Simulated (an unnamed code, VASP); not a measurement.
One calculation of TiSn2O6, two programs

Contents of INCAR:

```
SYSTEM = TiSn2O6
  PREC = Accurate
  ENCUT = 520
  EDIFF = 1E-6
  ISMEAR = 0
  SIGMA = 0.1
  LREAL = .False.
  LASPH = .True.
  NELM = 60
  ALGO = Normal
  ISIF = 2
  LWAVE = .False.
  LCHARG = .False.
  GGA = PE
  NBANDS = 48
```

Contents of KPOINTS:

```
Automatic mesh
0
Gamma
  6 6 4
  0 0 0
```

Contents of POSCAR:

```
TiSn2O6
1.0
    7.4693077000     -1.5679151000      0.0000000000
    7.4693077000      1.5679151000      0.0000000000
   -0.2312449000      0.0000000000      4.8219249000
Ti Sn O
1 2 6
Direct
    0.0000000000      0.0000000000      0.5000000000
    0.3444590000      0.3444590000      0.9750900000
    0.6555410000      0.6555410000      0.0249100000
    0.4411470000      0.4411470000      0.6742890000
    0.7739520000      0.7739520000      0.7850730000
    0.0927090000      0.0927090000      0.8062270000
    0.9072910000      0.9072910000      0.1937730000
    0.2260480000      0.2260480000      0.2149270000
    0.5588530000      0.5588530000      0.3257110000
```

Input for the unnamed code:

```yaml
crystal:
  lattice:
    - [7.4693077, -1.5679151, 0.0]
    - [7.4693077, 1.5679151, 0.0]
    - [-0.2312449, 0.0, 4.8219249]
  atoms:
    - { symbol: Ti, position: [0.0, 0.0, 0.5] }
    - { symbol: Sn, position: [0.344459, 0.344459, 0.97509] }
    - { symbol: Sn, position: [0.655541, 0.655541, 0.02491] }
    - { symbol: O, position: [0.441147, 0.441147, 0.674289] }
    - { symbol: O, position: [0.773952, 0.773952, 0.785073] }
    - { symbol: O, position: [0.092709, 0.092709, 0.806227] }
    - { symbol: O, position: [0.907291, 0.907291, 0.193773] }
    - { symbol: O, position: [0.226048, 0.226048, 0.214927] }
    - { symbol: O, position: [0.558853, 0.558853, 0.325711] }
basis:
  ecutwfc: 420
kpoints:
  mp_grid: { grid: [6, 6, 4] }
hamiltonian:
  xc: pbe
scf:
  occupations: { method: gaussian, width: 0.1 }
  lower_state_search: "off"
output:
  forces: true
  stress: true
  eigenvalues: true
```

Alike in both runs: task single point; functional PBE; k mesh 6 × 6 × 4; occupations gaussian, width 0.1 eV; no spin polarisation.

```csv
,VASP,unnamed code
version,VASP 6.6.1,unnamed code
potentials or method,"VASP PAW PBE potentials, release 64 (Ti_sv, Sn_d, O)","scalar-relativistic, plane waves, PAW"
plane-wave cutoff (eV),520,420
valence electrons in the cell,76,76
```

```csv
,VASP,unnamed code,unnamed code less VASP
gap on the k mesh at the Fermi level (eV),1.85,1.89,+0.034
least direct gap on the mesh (eV),1.97,1.99,+0.023
pressure (GPa),0.6,0.0,-0.61
"traceless stress, the component that is largest in VASP (GPa)",0.20,0.01,-0.189
rms of the force components (eV/Å),0.017,0.001,-0.0158
```

Atom by atom the forces differ by 0.017 eV/Å (rms over components).

How long it took:

|  | unnamed code | VASP |
| --- | --- | --- |
| wall time | 2 s | not given |
| run on | 4 threads | 1 core |
| processor | AMD EPYC 9R45 (Zen 5) | virtual AMD Turin |
| launch command | `dft run input.yaml --threads 4 --pin off --max-ram 8192MiB --backend cpu --events-out ev --progress --plain --runs-dir out` | `mpirun -np 1 vasp_std > vasp.out` |

Each run was timed once on a shared host, so it is rough. A run may also have computed things that aren't shown. The unnamed code was a development build. These times show the scale of the cost.
